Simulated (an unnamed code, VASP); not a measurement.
**One calculation of MnO, two programs**

The input INCAR:

```
SYSTEM = MnO
PREC = Accurate
ENCUT = 520
EDIFF = 1E-7
ISMEAR = -1
SIGMA = 0.05
LREAL = .False.
LASPH = .True.
NELM = 150
ALGO = Normal
ISIF = 2
LWAVE = .False.
LCHARG = .False.
ISPIN = 2
MAGMOM = 4 0
LORBIT = 11
LMAXMIX = 4
GGA = CA
NBANDS = 20
```

Contents of KPOINTS:

```
Automatic mesh
0
Gamma
  14 14 14
  0 0 0
```

The input POSCAR:

```
MnO
1.0
    0.0000000000      2.4001540386      2.4001540386
    2.4001540386      0.0000000000      2.4001540386
    2.4001540386      2.4001540386      0.0000000000
Mn O
1 1
Direct
    0.0000000000      0.0000000000      0.0000000000
    0.2500000000      0.2500000000      0.2500000000
```

Input for the unnamed code:

```yaml
crystal:
  lattice:
    - [0.0, 2.4001540386, 2.4001540386]
    - [2.4001540386, 0.0, 2.4001540386]
    - [2.4001540386, 2.4001540386, 0.0]
  atoms:
    - { symbol: Mn, position: [0.0, 0.0, 0.0], spin: 4.0 }
    - { symbol: O, position: [0.25, 0.25, 0.25] }
magnetization:
  spin_polarized: true
kpoints:
  mp_grid: { grid: [14, 14, 14] }
  band_path:
    path:
      - [0.0, 0.0, 0.0]
      - [-0.5, -0.5, 0.0]
      - [-0.375, -0.375, 0.25]
      - [-0.375, 0.0, 0.375]
      - [0.0, 0.0, 0.0]
      - [0.0, 0.0, 0.5]
      - [-0.5, -0.25, 0.25]
      - [-0.5, -0.5, 0.0]
    npoints: 5
scf:
  occupations: { method: fermi_dirac, width: 0.05 }
hamiltonian:
  xc: lda
  pseudopotentials: { kind: all_electron, lapw: { basis_error: 0.0005 } }
output:
  forces: true
  stress: true
  eigenvalues: true
```

Alike in both runs: task single point; functional LDA; k mesh 14 × 14 × 14; occupations fermi-dirac, width 0.05 eV; collinear spin.

|  | VASP | unnamed code |
| --- | --- | --- |
| version | VASP 6.6.1 | unnamed code |
| potentials or method | VASP PAW LDA potentials, release 64 (Mn_pv, O), cutoff 520 eV | all-electron LAPW, scalar-relativistic |

```csv
,VASP,unnamed code,unnamed code less VASP
pressure (GPa),-11.7,-10.7,+0.94
net moment per atom (μB),2.41,2.45,+0.039
size of the moment on the site where the two differ most (μB),4.27,4.23,-0.042
```

LDA's correlation is that of Perdew and Zunger in VASP and of Perdew and Wang (1992) in the unnamed code. Site moments also hang on the region over which each program counts them. The unnamed code ran all-electron here, and VASP with PAW potentials.
